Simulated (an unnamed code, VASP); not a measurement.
## One calculation of HfO2, two programs

```
CELL_PARAMETERS angstrom
5.10307 0.01190 0.01190
0.01190 5.10307 0.01190
0.01190 0.01190 5.10307
ATOMIC_POSITIONS crystal
Hf 0.95789 0.95789 0.95789
Hf 0.95999 0.45946 0.45946
Hf 0.45946 0.95999 0.45946
Hf 0.45946 0.45946 0.95999
O 0.23927 0.23927 0.23927
O 0.18781 0.18781 0.73198
O 0.18781 0.73198 0.18781
O 0.23777 0.68014 0.68014
O 0.73198 0.18781 0.18781
O 0.68014 0.23777 0.68014
O 0.68014 0.68014 0.23777
O 0.73062 0.73062 0.73062
```

Alike in both runs: functional PBEsol; k mesh 4 × 4 × 4; no spin polarisation.

The unnamed code relaxed the structure, and its values are those at the end. VASP's run is a single point on that final structure, the one shown.

|  | VASP | unnamed code |
| --- | --- | --- |
| version | VASP 6.6.1 | unnamed code |
| potentials or method | VASP PAW PBE potentials, release 64 (Hf_pv, O) | scalar-relativistic, plane waves, PAW |
| plane-wave cutoff (eV) | 520 | 560 |
| occupations | gaussian, width 0.01 eV | fixed |
| valence electrons in the cell | 88 | 152 |

|  | VASP | unnamed code | unnamed code less VASP |
| --- | --- | --- | --- |
| gap on the k mesh at the Fermi level (eV) | 4.25 | 4.27 | +0.023 |
| least direct gap on the mesh (eV) | 4.28 | 4.30 | +0.011 |
| pressure (GPa) | -7.9 | -4.7 | +3.23 |
| rms of the force components (eV/Å) | 0.007 | 0.000 | -0.0067 |

VASP's potentials were made for PBE, not for PBEsol. VASP's potentials hold 88 valence electrons a cell and the unnamed code's 152, so a difference there can come from the potentials and not from the codes. The unnamed code's warnings: stress scf threshold loose.

Spin-orbit coupling is off throughout.

Run times:

|  | unnamed code | VASP |
| --- | --- | --- |
| wall time | 125 s | not given |
| run on | 4 threads | 1 core |
| processor | Arm Neoverse V1 | Intel Xeon 8259CL |
| launch command | `dft run input.yaml --threads 4 --pin off --max-ram 8192MiB --backend cpu --events-out ev --progress --plain --runs-dir out` | `mpirun -np 1 vasp_std > vasp.out` |

Each time is that of a single run on a shared host, so it is rough. The unnamed code's time covers its whole relaxation, of 9 steps. The unnamed code was a development build. These times show the scale of the cost.
